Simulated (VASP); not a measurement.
Wanted: the native input for a VASP 6.6.1 run.

```
Task                   : single point
Functional             : PBE
Potentials or basis    : VASP PAW PBE potentials, release 64 (Cd, F)
Cutoff                 : 520 eV
k mesh                 : 6 × 6 × 4
Occupations            : gaussian, width 0.02 eV
Spin                   : no spin polarisation
Dipole correction      : no
Further INCAR settings : ALGO = Normal; EDIFF = 1e-06; NBANDS = 35
```

The structure of CdF2 lies in POSCAR:

```
CdF2
1.0
    2.9051823109      2.9051823109      0.0000000000
   -2.9051823109      2.9051823109      0.0000000000
    0.0000000000      0.0000000000      5.2841429202
Cd F
2 4
Direct
    0.0000000000      0.0000000000      0.0000000000
    0.5000000000      0.5000000000      0.5000000000
    0.0000000000      0.5000000000      0.7500000000
    0.5000000000      0.0000000000      0.7500000000
    0.5000000000      0.0000000000      0.2500000000
    0.0000000000      0.5000000000      0.2500000000
```

This cell differs from its parent crystal: biaxial strain in the a-b plane: +6.0 %.

These files were run (other wordings do the same):

INCAR

```
PREC = Accurate
ENCUT = 520
EDIFF = 1E-6
ISMEAR = 0
SIGMA = 0.02
LREAL = False
LASPH = True
NELM = 60
ALGO = Normal
ISIF = 2
LWAVE = False
LCHARG = False
GGA = PE
NBANDS = 35
```

KPOINTS

```
Automatic mesh
0
Gamma
  6 6 4
```

Potentials or basis: VASP PAW PBE potentials, release 64 (Cd, F).

The run is started by

```sh
$ cat potpaw_PBE.64/Cd/POTCAR potpaw_PBE.64/F/POTCAR > POTCAR
$ mpirun -np 1 vasp_std > vasp.out
```

Results of the run:

```yaml
Pressure: -5.9 GPa
Band_gap_on_the_k_mesh: 2.31 eV
```

Caveat: the cell differs from its parent crystal (biaxial strain in the a-b plane: +6.0 %); the stress differs along the axes, from -9 to 0 GPa.

Run time: 42 s on 1 thread of AMD EPYC 9R45 96-Core Processor (Zen 5) (shared host), peak memory 0.2 GiB.
